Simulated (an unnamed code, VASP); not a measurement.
Two plane-wave programs on Al8H

```xyz
18
Lattice="5.7135 0.0000 0.0000 0.0000 8.0801 0.0000 0.0000 0.0000 22.2433" Properties=species:S:1:pos:R:3 pbc="T T T"
Al    1.4284    2.0200    4.0000
Al    1.4284    6.0601    4.0000
Al    4.2851    2.0200    4.0000
Al    4.2851    6.0601    4.0000
Al    0.0000    0.0000    5.4284
Al    0.0000    4.0401    5.4284
Al    2.8568    0.0000    5.4284
Al    2.8568    4.0401    5.4284
Al    1.4284    2.0200    6.9012
Al    1.4284    6.0601    6.9012
Al    4.2851    2.0200    6.9012
Al    4.2851    6.0601    6.9012
Al    0.0000    0.0000    8.2433
Al    0.0000    4.0401    8.2433
Al    2.8568    0.0000    8.2433
Al    2.8568    4.0401    8.2433
H     4.2851   -0.4595   10.2933
H     4.2851    0.4595   10.2933
```

Alike in both runs: task single point; functional PBE; k mesh 5 × 4 × 1; occupations gaussian, width 0.1 eV; no spin polarisation.

```csv
,VASP,unnamed code
version,VASP 6.6.1,unnamed code
potentials or method,"VASP PAW PBE potentials, release 64 (Al, H)","scalar-relativistic, plane waves, PAW"
plane-wave cutoff (eV),520,420
valence electrons in the cell,50,50
```

```csv
,VASP,unnamed code,unnamed code less VASP
gap on the k mesh at the Fermi level (eV),none,none,-
rms of the force components (eV/Å),0.650,0.650,-0.0001
```

Atom by atom the forces differ by 0.001 eV/Å (rms over components). A gap of «none» marks a metal or a gap that the smearing closes.

Cost of the runs:

|  | VASP | unnamed code |
| --- | --- | --- |
| wall time | not given | 35 s |
| run on | 1 core | 1 thread |
| processor | Intel Xeon 6975P-C (Granite Rapids) | Arm Neoverse V2 |
| launch command | `mpirun -np 1 vasp_std > vasp.out` | `dft run input.yaml --threads 1 --pin off --max-ram 3072MiB --backend cpu --events-out ev --progress --plain --runs-dir out` |

Each run was timed once on a host shared with other jobs, which can slow it. A time includes anything else that the run computed. The unnamed code was a development build. These times show the scale of the cost.
